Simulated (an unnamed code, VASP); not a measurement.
## One calculation of MgC, two programs

```
CELL_PARAMETERS angstrom
3.54997 0.00000 0.00000
-1.77499 3.07437 0.00000
0.00000 0.00000 9.05166
ATOMIC_POSITIONS crystal
Mg 0.00000 0.00000 0.00000
Mg 0.33333 0.66667 0.25000
Mg 0.00000 0.00000 0.50000
Mg 0.66667 0.33333 0.75000
C 0.66667 0.33333 0.17132
C 0.66667 0.33333 0.32868
C 0.33333 0.66667 0.67132
C 0.33333 0.66667 0.82868
```

Alike in both runs: functional PBE; k mesh 6 × 6 × 2; occupations gaussian, width 0.1 eV; no spin polarisation.

The unnamed code relaxed the structure, and its values are those at the end. VASP's run is a single point on that final structure, the one shown.

|  | VASP | unnamed code |
| --- | --- | --- |
| version | VASP 6.6.1 | unnamed code |
| potentials or method | VASP PAW PBE potentials, release 64 (Mg_sv, C) | scalar-relativistic, plane waves, PAW |
| plane-wave cutoff (eV) | 840 | 420 |
| valence electrons in the cell | 56 | 56 |

The unnamed code gave:

```
gap on the k mesh at the Fermi level (eV) : none
pressure (GPa)                            : 0.0
rms of the force components (eV/Å)        : 0.000
```

Task: What did VASP give for the same quantities?

Result: gap on the k mesh at the Fermi level (eV): none; pressure (GPa): 0.0; rms of the force components (eV/Å): 0.024.

A gap of «none» marks a metal or a gap that the smearing closes.

How long it took:

- unnamed code: 26 s of wall time on 1 thread of an Intel Xeon Platinum 8559C (Emerald Rapids), started by `dft run input.yaml --threads 1 --pin off --max-ram 2048MiB --backend cpu --events-out ev --progress --plain --runs-dir out`.

Each time is that of a single run on a shared host, so it is rough. The unnamed code's time covers its whole relaxation, of 12 steps. The unnamed code was a development build.
